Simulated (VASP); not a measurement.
# Ga3Mo (Pm-3m) in VASP: single point with PBE

Aim: the single point of Ga3Mo with PBE.

Program: VASP 6.6.1. These are calculated values, not measurements. Logs are shortened: lines on timing, memory, paths and dates and some standing lists are left out, and cuts for length are marked.

## (1) The cell of the first run

It takes space group Pm-3m (No. 221, cubic). The conventional cell has a = 3.971 Å, b = 3.971 Å, c = 3.971 Å, α = 90.00°, β = 90.00°, γ = 90.00°. Within 3.7 Å of Ga (site symmetry 4/mmm) lie 8 Ga at 2.81 Å and 4 Mo at 2.81 Å. Mo (site symmetry m-3m) has 12 Ga at 2.81 Å within 3.7 Å.

## (2) Single point, PBE

File INCAR:

```
SYSTEM = Ga3Mo
PREC = Accurate
ENCUT = 500
EDIFF = 1E-6
ISMEAR = 0
SIGMA = 0.2
LREAL = .False.
LASPH = .True.
NELM = 120
ALGO = Normal
ISIF = 2
LWAVE = .False.
LCHARG = .False.
GGA = PE
NBANDS = 34
GGA_COMPAT = .False.
```

File KPOINTS:

```
Automatic mesh
0
Gamma
  5 5 5
  0 0 0
```

File POSCAR:

```
Ga3Mo
1.0
    3.9710911937      0.0000000000      0.0000000000
    0.0000000000      3.9710911937      0.0000000000
    0.0000000000      0.0000000000      3.9710911937
Ga Mo
3 1
Direct
    0.0000000000      0.5000000000      0.5000000000
    0.5000000000      0.0000000000      0.5000000000
    0.5000000000      0.5000000000      0.0000000000
    0.0000000000      0.0000000000      0.0000000000
```

Potentials or basis: VASP PAW PBE potentials, release 64 (Ga_d, Mo_sv).

Launch:

```
$ cat potpaw_PBE.64/Ga_d/POTCAR potpaw_PBE.64/Mo_sv/POTCAR > POTCAR
$ mpirun -np 1 vasp_std > vasp.out
```

OUTCAR:

```text
SYSTEM = Ga3Mo
   PREC = Accurate
   ENCUT = 500
   EDIFF = 1E-6
   ISMEAR = 0
   LREAL = .False.
   LASPH = .True.
   NELM = 120
   ISIF = 2
   GGA = PE

 ion  position               nearest neighbor table
   1  0.000  0.500  0.500-   2 2.81   3 2.81   4 2.81   3 2.81   4 2.81   2 2.81   4 2.81   4 2.81
                             2 2.81   3 2.81   3 2.81   2 2.81
   2  0.500  0.000  0.500-   1 2.81   3 2.81   4 2.81   3 2.81   4 2.81   1 2.81   3 2.81   3 2.81
                             1 2.81   4 2.81   4 2.81   1 2.81
   3  0.500  0.500  0.000-   1 2.81   2 2.81   4 2.81   1 2.81   2 2.81   2 2.81   4 2.81   2 2.81
                             1 2.81   4 2.81   1 2.81   4 2.81
   4  0.000  0.000  0.000-   1 2.81   2 2.81   3 2.81   1 2.81   2 2.81   1 2.81   3 2.81   1 2.81
                             2 2.81   3 2.81   2 2.81   3 2.81

  LATTYP: Found a simple cubic cell.
 ALAT       =     3.9710911937

  Lattice vectors:

 A1 = (   3.9710911937,   0.0000000000,   0.0000000000)
 A2 = (   0.0000000000,   3.9710911937,   0.0000000000)
 A3 = (   0.0000000000,   0.0000000000,   3.9710911937)

Analysis of symmetry for initial positions (statically):
=====================================================================
 Subroutine PRICEL returns:
 Original cell was already a primitive cell.

 Routine SETGRP: Setting up the symmetry group for a
 simple cubic supercell.

 Subroutine GETGRP returns: Found 48 space group operations
 (whereof 48 operations were pure point group operations)
 out of a pool of 48 trial point group operations.

The static configuration has the point symmetry O_h .

Analysis of symmetry for dynamics (positions and initial velocities):
=====================================================================
 Subroutine PRICEL returns:
 Original cell was already a primitive cell.

 Routine SETGRP: Setting up the symmetry group for a
 simple cubic supercell.

 Subroutine GETGRP returns: Found 48 space group operations
 (whereof 48 operations were pure point group operations)
 out of a pool of 48 trial point group operations.

The dynamic configuration has the point symmetry O_h .

 Subroutine INISYM returns: Found 48 space group operations
 (whereof 48 operations are pure point group operations),
 and found     1 'primitive' translations

----------------------------------------------------------------------------------------

                                     Primitive cell

  volume of cell :      62.6224

  direct lattice vectors                    reciprocal lattice vectors
     3.971091194  0.000000000  0.000000000     0.251819954  0.000000000  0.000000000
[... 80 lines left out ...]
   NFREE  =      0    steps in history (QN), initial steepest desc. (CG)
   ISIF   =      2    stress and relaxation
   ISYM   =      2    0-nonsym 1-usesym 2-fastsym
   POTIM  = 0.5000    time-step for ionic-motion
   TEBEG  =    0.0;   TEEND  =   0.0 temperature during run
   PSTRESS=    0.0 pullay stress
   NELECT =      53.0000    total number of electrons
   NUPDOWN=      -1.0000    fix difference up-down
   EMIN   =  10.00;   EMAX   =-10.00  energy-range for DOS
   EFERMI =   0.00;   METHOD = LEGACY
   ISMEAR =     0;   SIGMA  =   0.20  broadening in eV -4-tet -1-fermi 0-gaus
   EFERMI_NEDOS =   21; number of points for ismear=-14 and -15
   IALGO  =     38    algorithm
   IMIX   =      4    mixing-type and parameters
     AMIX     =   0.40;   BMIX     =  1.00
     AMIX_MAG =   1.60;   BMIX_MAG =  1.00
  volume/ion in A,a.u.               =      15.66       105.65
  Fermi-wavevector in a.u.,A,eV,Ry     =   1.548544  2.926324 32.626621  2.397989
  Thomas-Fermi vector in A             =   2.653479
   LORBIT       =      0    0 simple, 1 ext, 2 COOP (PROOUT), +10 PAW based schemes
   GGA     = PE    functional components
   LHFCALC =     F    Hartree Fock is set to
   AEXX    =    0.0000 exact exchange contribution
   IVDW    =     0    specifies the selected vdW correction
   LEPSILON=     F    determine dielectric tensor
   LRPA    =     F    only Hartree local field effects (RPA)
 non-spin polarized calculation
 Gauss-broadening in eV      SIGMA  =   0.20
  energy-cutoff  :      500.00
  volume of cell :       62.62
 maximum number of plane-waves:      1599
 NGX is ok and might be reduce to    30

 number of electron      52.9999981 magnetization

 Free energy of the ion-electron system (eV)
  ---------------------------------------------------
  ext. energy  EPLUGINS =         0.00000000
  ---------------------------------------------------
  free energy    TOTEN  =       -19.06336623 eV

  energy without entropy =      -18.97210926  energy(sigma->0) =      -19.01773775

 E-fermi :   8.8768     XC(G=0): -12.3481

 val. band max:        8.7693512026   @ k =   0.2000   0.0000   0.0000
 cond. band min:       8.9729659151   @ k =   0.4000   0.4000   0.2000
 fundamental gap:      0.2036147125
 Fermi energy:         8.8767512836

 k-point     1 :       0.0000    0.0000    0.0000
  band No.  band energies     occupation
      1     -52.1325      2.00000
      2     -26.2570      2.00000
      3     -26.2570      2.00000
      4     -26.2570      2.00000
      5      -6.6705      2.00000
      6      -6.6301      2.00000
[... 359 lines left out ...]
     33      18.1610      0.00000
     34      18.1619      0.00000

------------------------ aborting loop because EDIFF is reached ----------------------------------------

  FORCE on cell =-STRESS in cart. coord.  units (eV):
  Direction    XX          YY          ZZ          XY          YZ          ZX
  --------------------------------------------------------------------------------------
  -------------------------------------------------------------------------------------
  Total        0.0897935      0.0897935      0.0897935      0.0000000      0.0000000      0.0000000
  in kB        2.2973443      2.2973443      2.2973443      0.0000000      0.0000000      0.0000000
  external PRESSURE =       2.2973443 kB  Pullay stress =       0.0000000 kB

 VOLUME and BASIS-vectors are now :
 -----------------------------------------------------------------------------
  energy-cutoff  :      500.00
  volume of cell :       62.62
      direct lattice vectors                 reciprocal lattice vectors
     3.971091194  0.000000000  0.000000000     0.251819954  0.000000000  0.000000000
     0.000000000  3.971091194  0.000000000     0.000000000  0.251819954  0.000000000
     0.000000000  0.000000000  3.971091194     0.000000000  0.000000000  0.251819954

 POSITION                                       TOTAL-FORCE (eV/Angst)
 -----------------------------------------------------------------------------------
      0.00000      1.98555      1.98555         0.000000      0.000000      0.000000
      1.98555      0.00000      1.98555         0.000000      0.000000      0.000000
      1.98555      1.98555      0.00000         0.000000      0.000000      0.000000
      0.00000      0.00000      0.00000         0.000000      0.000000      0.000000
 -----------------------------------------------------------------------------------
    total drift:                                0.000000      0.000000     -0.000000

  FREE ENERGIE OF THE ION-ELECTRON SYSTEM (eV)
  ---------------------------------------------------
  free  energy   TOTEN  =       -19.0633662321 eV

  energy  without entropy=      -18.9721092593  energy(sigma->0) =      -19.01773775
```

stdout:

```text
POSCAR found type information on POSCAR GaMo
 POSCAR found :  2 types and       4 ions
 scaLAPACK will be used
 LDA part: xc-table for (Slater+PW92), standard interpolation
 POSCAR, INCAR and KPOINTS ok, starting setup
 FFT: planning ... GRIDC
 FFT: planning ... GRID_SOFT
 FFT: planning ... GRID
 WAVECAR not read
 entering main loop
```

It took 18 s on 1 thread of Intel Xeon (Emerald Rapids), shared host; peak memory 0.17 GiB.

What came out:

```
Free energy            : -19.0634 eV
Pressure               : 0.2 GPa
Band gap on the k mesh : zero (an odd number of electrons rules out a gap without spin polarisation)
```

The gap in the log of VASP goes by the Fermi energy; the results here count the filled bands.